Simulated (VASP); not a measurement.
Set up this calculation in VASP 6.6.1, as the native input.

```
Task                   : single point
Functional             : PBE
Potentials or basis    : VASP PAW PBE potentials, release 64 (Y_sv, W_sv, F)
Cutoff                 : 600 eV
k mesh                 : 4 × 4 × 4
Occupations            : gaussian, width 0.1 eV
Spin                   : collinear spin
Starting moments       : [0.06, 0.05, 0.01, 0.01, 0.01] μB
Dipole correction      : no
Further INCAR settings : ALGO = Normal; EDIFF = 1e-06; NBANDS = 35
```

The structure of YWF3 lies in POSCAR:

```
YWF3
1.0
    4.0636021700      0.0000000000      0.0000000000
    0.0000000000      4.0636021700      0.0000000000
    0.0000000000      0.0000000000      4.0636021700
Y W F
1 1 3
Direct
    0.0000000000      0.0000000000      0.0000000000
    0.5000000000      0.5000000000      0.5000000000
    0.5000000000      0.5000000000      0.0000000000
    0.0000000000      0.5000000000      0.5000000000
    0.5000000000      0.0000000000      0.5000000000
```

The cell was generated, and may not be a known phase.

These files were run (other wordings do the same):

INCAR

```
SYSTEM = YWF3
ALGO = Normal
EDIFF = 1E-6
ENCUT = 600
GGA = PE
GGA_COMPAT = .False.
ISIF = 2
ISMEAR = 0
ISPIN = 2
LASPH = .True.
LCHARG = .False.
LMAXMIX = 4
LORBIT = 11
LREAL = .False.
LWAVE = .False.
MAGMOM = 0.06 0.05 0.01 0.01 0.01
NBANDS = 35
NELM = 200
PREC = Accurate
SIGMA = 0.1
```

KPOINTS

```
k-points
0
Gamma
  4 4 4
  0 0 0
```

Potentials or basis: VASP PAW PBE potentials, release 64 (Y_sv, W_sv, F).

Run with:

```sh
$ cat potpaw_PBE.64/Y_sv/POTCAR potpaw_PBE.64/W_sv/POTCAR potpaw_PBE.64/F/POTCAR > POTCAR
$ mpirun -np 1 vasp_std > vasp.out
```

It gave:

```
Pressure                                              : 22.7 GPa
Net moment                                            : 0.25 μB per cell
Site moments                                          : Y +0.07; W +0.09; F +0.01 μB
Valence electrons inside the program's atomic spheres : Y 9.30; W 12.09; F 6.11
```

Caveat: the k points lie up to 0.39 Å⁻¹ apart; a moment this small can come from the mesh or the smearing.

Wall time 57 s on 1 thread of Intel(R) Xeon(R) Processor (Emerald Rapids), on a shared host, peak memory 0.24 GiB.
